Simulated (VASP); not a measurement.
# MoS2 (R-3m) in VASP: notebook, part 2 of 2

VASP 6.6.1. The steps go on from the part before.

### 3 Single point, PBE+D3(BJ)

Contents of INCAR:

```
SYSTEM = MoS2
PREC = Accurate ; ENCUT = 520
EDIFF = 1E-6 ; ISMEAR = 0
SIGMA = 0.15 ; LREAL = .False.
LASPH = .True. ; NELM = 60
ALGO = Normal ; ISIF = 2
LWAVE = .False. ; LCHARG = .True.
GGA = PE ; IVDW = 12
LELF = .True. ; LVHAR = .True.
NBANDS = 20
```

Contents of KPOINTS:

```
Automatic mesh
0
Gamma
  18 18 18
  0 0 0
```

Contents of POSCAR:

```
MoS2
1.0
    1.4355314954      0.8288044953      7.0978763693
   -1.4355314954      0.8288044953      7.0978763693
    0.0000000000     -1.6576089906      7.0978763693
Mo S
1 2
Direct
    0.0000000000      0.0000000000      0.0000000000
    0.7563304588      0.7563304588      0.7563304588
    0.2436695412      0.2436695412      0.2436695412
```

Potentials or basis: VASP PAW PBE potentials, release 64 (Mo_sv, S).

Command:

```
cat potpaw_PBE.64/Mo_sv/POTCAR potpaw_PBE.64/S/POTCAR > POTCAR
mpirun -np 1 vasp_std > vasp.out
```

OUTCAR:

```text
SYSTEM = MoS2
   PREC = Accurate
   ENCUT = 520
   EDIFF = 1E-6
   ISMEAR = 0
   LREAL = .False.
   LASPH = .True.
   NELM = 60
   ISIF = 2
   GGA = PE
   IVDW = 12
 IVDW          = 12

 ion  position               nearest neighbor table
   1  0.000  0.000  0.000-   2 2.53   2 2.53   3 2.53   3 2.53   2 2.53   3 2.53
   2  0.756  0.756  0.756-   1 2.53   1 2.53   1 2.53
   3  0.244  0.244  0.244-   1 2.53   1 2.53   1 2.53

  LATTYP: Found a trigonal (rhomboedric) cell.
 ALAT       =     7.2888624983
 COS(alpha) =     0.9224224730

  Lattice vectors:

 A1 = (   1.4355314954,   0.8288044953,   7.0978763693)
 A2 = (  -1.4355314954,   0.8288044953,   7.0978763693)
 A3 = (   0.0000000000,  -1.6576089906,   7.0978763693)

Analysis of symmetry for initial positions (statically):
=====================================================================
 Subroutine PRICEL returns:
 Original cell was already a primitive cell.

 Routine SETGRP: Setting up the symmetry group for a
 trigonal (rhombohedral) supercell.

 Subroutine GETGRP returns: Found 12 space group operations
 (whereof 12 operations were pure point group operations)
 out of a pool of 12 trial point group operations.

The static configuration has the point symmetry D_3d.

Analysis of symmetry for dynamics (positions and initial velocities):
=====================================================================
 Subroutine PRICEL returns:
 Original cell was already a primitive cell.

 Routine SETGRP: Setting up the symmetry group for a
 trigonal (rhombohedral) supercell.

 Subroutine GETGRP returns: Found 12 space group operations
 (whereof 12 operations were pure point group operations)
 out of a pool of 12 trial point group operations.

The dynamic configuration has the point symmetry D_3d.

 Subroutine INISYM returns: Found 12 space group operations
 (whereof 12 operations are pure point group operations),
 and found     1 'primitive' translations

----------------------------------------------------------------------------------------

                                     Primitive cell

  volume of cell :      50.6693

  direct lattice vectors                    reciprocal lattice vectors
     1.435531495  0.828804495  7.097876369     0.348303051  0.201092860  0.046962403
    -1.435531495  0.828804495  7.097876369    -0.348303051  0.201092860  0.046962403
     0.000000000 -1.657608991  7.097876369     0.000000000 -0.402185721  0.046962403

  length of vectors
     7.288862498  7.288862498  7.288862498     0.404918290  0.404918290  0.404918290

  position of ions in fractional coordinates (direct lattice)
     0.000000000  0.000000000  0.000000000
     0.756330459  0.756330459  0.756330459
     0.243669541  0.243669541  0.243669541

  ion indices of the primitive-cell ions
   primitive index   ion index
                 1           1
                 2           2
                 3           3

----------------------------------------------------------------------------------------

 KPOINTS: Automatic mesh

Automatic generation of k-mesh.
 Grid dimensions read from file:
 generate k-points for:   18   18   18

 Generating k-lattice:

  Cartesian coordinates                     Fractional coordinates (reciprocal lattice)
     0.019350170  0.011171826  0.002609022     0.055555556  0.000000000  0.000000000
    -0.019350170  0.011171826  0.002609022     0.000000000  0.055555556  0.000000000
     0.000000000 -0.022343651  0.002609022     0.000000000  0.000000000  0.055555556

  Length of vectors
     0.022495461  0.022495461  0.022495461

  Shift w.r.t. Gamma in fractional coordinates (k-lattice)
     0.000000000  0.000000000  0.000000000

 Subroutine IBZKPT returns following result:
 ===========================================

 Found    580 irreducible k-points:

 Following reciprocal coordinates:
            Coordinates               Weight
  0.000000  0.000000  0.000000      1.000000
  0.055556 -0.000000 -0.000000      6.000000
  0.111111 -0.000000 -0.000000      6.000000
  0.166667 -0.000000 -0.000000      6.000000
  0.222222  0.000000 -0.000000      6.000000
  0.277778  0.000000 -0.000000      6.000000
[... 16 lines left out ...]
 -0.277778  0.055556  0.000000     12.000000
 -0.222222  0.055556  0.000000     12.000000
 [... further k-points ...]
   k-points           NKPTS =    580   k-points in BZ     NKDIM =    580   number of bands    NBANDS=     20
   number of dos      NEDOS =    301   number of ions     NIONS =      3
   total plane-waves  NPLWV = 157464
   dimension x,y,z NGX =    54 NGY =   54 NGZ =   54
   dimension x,y,z NGXF=   108 NGYF=  108 NGZF=  108
   ions per type =               1   2
   NGX,Y,Z   is equivalent  to a cutoff of  12.32, 12.32, 12.32 a.u.
   NGXF,Y,Z  is equivalent  to a cutoff of  24.63, 24.63, 24.63 a.u.
 SYSTEM =  MoS2
   PREC   = accura    normal or accurate (medium, high low for compatibility)
   ISTART =      0    job   : 0-new  1-cont  2-samecut
   ICHARG =      2    charge: 1-file 2-atom 10-const
   ISPIN  =      1    spin polarized calculation?
   LNONCOLLINEAR =      F non collinear calculations
   LSORBIT =      F    spin-orbit coupling
   LASPH  =      T    aspherical Exc in radial PAW
   ENCUT  =  520.0 eV  38.22 Ry    6.18 a.u.  13.55 13.55 13.55*2*pi/ulx,y,z
   NELM   =     60;   NELMIN=  2; NELMDL= -5     # of ELM steps
   EDIFF  = 0.1E-05   stopping-criterion for ELM
   LREAL  =      F    real-space projection
   EDIFFG = 0.1E-04   stopping-criterion for IOM
   NSW    =      0    number of steps for IOM
   IBRION =     -1    ionic relax: 0-MD 1-quasi-New 2-CG
   NFREE  =      0    steps in history (QN), initial steepest desc. (CG)
   ISIF   =      2    stress and relaxation
   ISYM   =      2    0-nonsym 1-usesym 2-fastsym
   POTIM  = 0.5000    time-step for ionic-motion
   TEBEG  =    0.0;   TEEND  =   0.0 temperature during run
   PSTRESS=    0.0 pullay stress
   NELECT =      26.0000    total number of electrons
   NUPDOWN=      -1.0000    fix difference up-down
   EMIN   =  10.00;   EMAX   =-10.00  energy-range for DOS
   EFERMI =   0.00;   METHOD = LEGACY
   ISMEAR =     0;   SIGMA  =   0.15  broadening in eV -4-tet -1-fermi 0-gaus
   EFERMI_NEDOS =   21; number of points for ismear=-14 and -15
   IALGO  =     38    algorithm
   IMIX   =      4    mixing-type and parameters
     AMIX     =   0.40;   BMIX     =  1.00
     AMIX_MAG =   1.60;   BMIX_MAG =  1.00
  volume/ion in A,a.u.               =      16.89       113.98
  Fermi-wavevector in a.u.,A,eV,Ry     =   1.310643  2.476756 23.371888  1.717785
  Thomas-Fermi vector in A             =   2.441159
   LORBIT       =      0    0 simple, 1 ext, 2 COOP (PROOUT), +10 PAW based schemes
   GGA     = PE    functional components
   LHFCALC =     F    Hartree Fock is set to
   AEXX    =    0.0000 exact exchange contribution
   IVDW    =    12    specifies the selected vdW correction
   LEPSILON=     F    determine dielectric tensor
   LRPA    =     F    only Hartree local field effects (RPA)
 non-spin polarized calculation
 Gauss-broadening in eV      SIGMA  =   0.15
  energy-cutoff  :      520.00
  volume of cell :       50.67
 maximum number of plane-waves:      1391
   NGX = 27   NGY = 27   NGZ = 27

 number of electron      26.0000002 magnetization

 Free energy of the ion-electron system (eV)
  ---------------------------------------------------
  ext. energy  EPLUGINS =         0.00000000
  ---------------------------------------------------
  free energy    TOTEN  =       -19.82756500 eV

  energy without entropy =      -19.80855244  energy(sigma->0) =      -19.81805872

 E-fermi :   8.1996     XC(G=0): -11.1904

 val. band max:        8.1992836357   @ k =   0.5000   0.5000   0.3889
 cond. band min:       8.2003792266   @ k =   0.1667   0.1667   0.0556
 fundamental gap:      0.0010955909
 Fermi energy:         8.1996046912

 k-point     1 :       0.0000    0.0000    0.0000
  band No.  band energies     occupation
      1     -53.1605      2.00000
      2     -27.3979      2.00000
      3     -26.7367      2.00000
      4     -26.7367      2.00000
      5      -7.2103      2.00000
      6      -6.3136      2.00000
[... 12 lines left out ...]
     19      16.8818      0.00000
[... 513 lines left out ...]
      4     -26.8530      2.00000
      5      -5.9655      2.00000
      6      -5.4280      2.00000
[... 12 lines left out ...]
     19      16.4964      0.00000
     20      17.5301      0.00000

 [... further k-points ...]

------------------------ aborting loop because EDIFF is reached ----------------------------------------

 Edisp (eV)   -1.34816

 E8    (eV) :    -0.5451

  FORCE on cell =-STRESS in cart. coord.  units (eV):
  Direction    XX          YY          ZZ          XY          YZ          ZX
  --------------------------------------------------------------------------------------
  -------------------------------------------------------------------------------------
  Total       3.52858     3.52858    -9.29586     0.00000     0.00000     0.00000
  in kB     111.57494   111.57494  -293.93781     0.00000     0.00000     0.00000
  external pressure =      -23.60 kB  Pullay stress =        0.00 kB

 VOLUME and BASIS-vectors are now :
 -----------------------------------------------------------------------------
  energy-cutoff  :      520.00
  volume of cell :       50.67
      direct lattice vectors                 reciprocal lattice vectors
     1.435531495  0.828804495  7.097876369     0.348303051  0.201092860  0.046962403
    -1.435531495  0.828804495  7.097876369    -0.348303051  0.201092860  0.046962403
     0.000000000 -1.657608991  7.097876369     0.000000000 -0.402185721  0.046962403

 POSITION                                       TOTAL-FORCE (eV/Angst)
 -----------------------------------------------------------------------------------
      0.00000      0.00000      0.00000         0.000000     -0.000000     -0.000000
      0.00000      0.00000     16.10502         0.000000      0.000000     -2.226177
      0.00000      0.00000      5.18861         0.000000      0.000000      2.226177
 -----------------------------------------------------------------------------------
    total drift:                                0.000000     -0.000000     -0.000000

  FREE ENERGIE OF THE ION-ELECTRON SYSTEM (eV)
  ---------------------------------------------------
  free  energy   TOTEN  =       -21.1757249190 eV

  energy  without entropy=      -21.1567123626  energy(sigma->0) =      -21.16621864
```

OSZICAR:

```text
N       E                     dE             d eps       ncg     rms          rms(c)
DAV:   1     0.180051275328E+03    0.18005E+03   -0.13568E+04 23256   0.124E+03
DAV:   2    -0.136433546842E+02   -0.19369E+03   -0.18848E+03 28128   0.317E+02
DAV:   3    -0.208707993537E+02   -0.72274E+01   -0.70736E+01 28428   0.558E+01
DAV:   4    -0.209650679034E+02   -0.94269E-01   -0.94165E-01 28168   0.663E+00
DAV:   5    -0.209665778242E+02   -0.15099E-02   -0.15097E-02 29068   0.810E-01    0.216E+01
DAV:   6    -0.206603622310E+02    0.30622E+00   -0.12661E+01 26020   0.179E+01    0.972E+00
DAV:   7    -0.202988331821E+02    0.36153E+00   -0.11462E+01 24380   0.155E+01    0.690E+00
DAV:   8    -0.198292844238E+02    0.46955E+00   -0.20735E+00 24652   0.688E+00    0.186E+00
DAV:   9    -0.198357210850E+02   -0.64367E-02   -0.15679E-01 28016   0.213E+00    0.116E+00
DAV:  10    -0.198275056854E+02    0.82154E-02   -0.45774E-02 26084   0.119E+00    0.215E-01
DAV:  11    -0.198275828307E+02   -0.77145E-04   -0.14680E-03 26440   0.215E-01    0.287E-02
DAV:  12    -0.198275609962E+02    0.21834E-04   -0.10881E-04 29800   0.516E-02    0.151E-02
DAV:  13    -0.198275673213E+02   -0.63251E-05   -0.56330E-05 26372   0.458E-02    0.131E-02
DAV:  14    -0.198275650031E+02    0.23182E-05   -0.11813E-05 26912   0.202E-02    0.293E-03
DAV:  15    -0.198275649979E+02    0.52200E-08   -0.59766E-07 14876   0.464E-03
   1 F= -.21175725E+02 E0= -.21166219E+02  d E =-.190126E-01
```

stdout:

```text
POSCAR found type information on POSCAR MoS
 POSCAR found :  2 types and       3 ions
 scaLAPACK will be used
 LDA part: xc-table for (Slater+PW92), standard interpolation
 POSCAR, INCAR and KPOINTS ok, starting setup
 FFT: planning ... GRIDC
 FFT: planning ... GRID_SOFT
 FFT: planning ... GRID
 WAVECAR not read
 entering main loop
```

It took 24 min on 1 thread of Intel Xeon 6975P-C (Granite Rapids), shared host; peak memory 0.77 GiB.

Results:

* Free energy: -21.1757 eV
* Pressure: -2.4 GPa
* Largest force: 2.226 eV/Å
* Band gap on the k mesh: zero (bands 13 and 14 overlap by 0.82 eV)
* Dispersion energy per atom: -0.449 eV

Forces in eV/Å, atoms in the order of the input:
```
Mo   0.000  0.000  0.000
S    0.000  0.000 -2.226
S    0.000  0.000  2.226
```

Stress tensor (GPa, compression positive):
```
 11.16   0.00   0.00
  0.00  11.16   0.00
  0.00   0.00 -29.39
```

Levels at points of the mesh, in eV from the Fermi level:
```csv
k point,band 11,band 12,band 13,band 14,band 15,band 16
"(0.00, 0.00, 0.00)",-1.75,0.40,0.40,1.91,1.91,3.50
"(0.50, 0.00, 0.00)",-2.32,-2.21,-0.07,1.36,2.97,3.23
"(0.50, 0.50, 0.00)",-2.63,-2.17,-0.20,1.45,3.08,3.31
"(0.50, 0.50, 0.50)",-1.75,0.41,0.41,1.85,1.85,3.55
```

Caveat: the stress differs along the axes, from -29 to 11 GPa; forces of over 1 eV/Å act on the atoms, so gaps and moduli don't describe the material at rest.
